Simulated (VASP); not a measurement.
ZnSe:

```xyz
2
Lattice="0.0000 2.8338 2.8338 2.8338 0.0000 2.8338 2.8338 2.8338 0.0000" Properties=species:S:1:pos:R:3 pbc="T T T"
Zn    0.0000    0.0000    0.0000
Se    1.4169    1.4169    1.4169
```

| Item | Value |
| --- | --- |
| Program | VASP 6.6.1 |
| Task | relaxation of cell and atoms |
| Functional | PBE |
| Potentials or basis | VASP PAW PBE potentials, release 64 (Zn, Se) |
| Cutoff | 500 eV |
| k mesh | 8 × 8 × 8 |
| Occupations | gaussian, width 0.02 eV |
| Spin | no spin polarisation |

At the start: pressure 2.4 GPa; volume 22.76 Å³/atom.

Problem. How do energy, volume and symmetry change on relaxing?

Solution. Over 3 steps the energy falls by 6.1 meV/atom and the volume is 23.63 Å³/atom (+3.8 %); space group F-43m (No. 216, to 0.1 Å) before and after.

Step by step:
| step | energy change (eV) | largest force (eV/Å) | pressure (GPa) | volume (Å³) |
| --- | --- | --- | --- | --- |
| 1 | 0.0000 | 0.0000 | 2.35 | 45.51 |
| 2 | -0.0114 | 0.0000 | -0.57 | 47.75 |
| 3 | -0.0123 | 0.0000 | 0.01 | 47.25 |

Final structure:
```xyz
2
Lattice="0.0000 2.8694 2.8694 2.8694 0.0000 2.8694 2.8694 2.8694 0.0000" Properties=species:S:1:pos:R:3 pbc="T T T"
Zn    0.0000    0.0000    0.0000
Se    1.4347    1.4347    1.4347
```

Run time: the PBE cell relaxation behind this (2 atoms in its input) took 54 s of wall time on one MPI rank of Intel Xeon 8481C. The command was `mpirun -np 1 vasp_std > vasp.out`. The host was shared with other jobs.
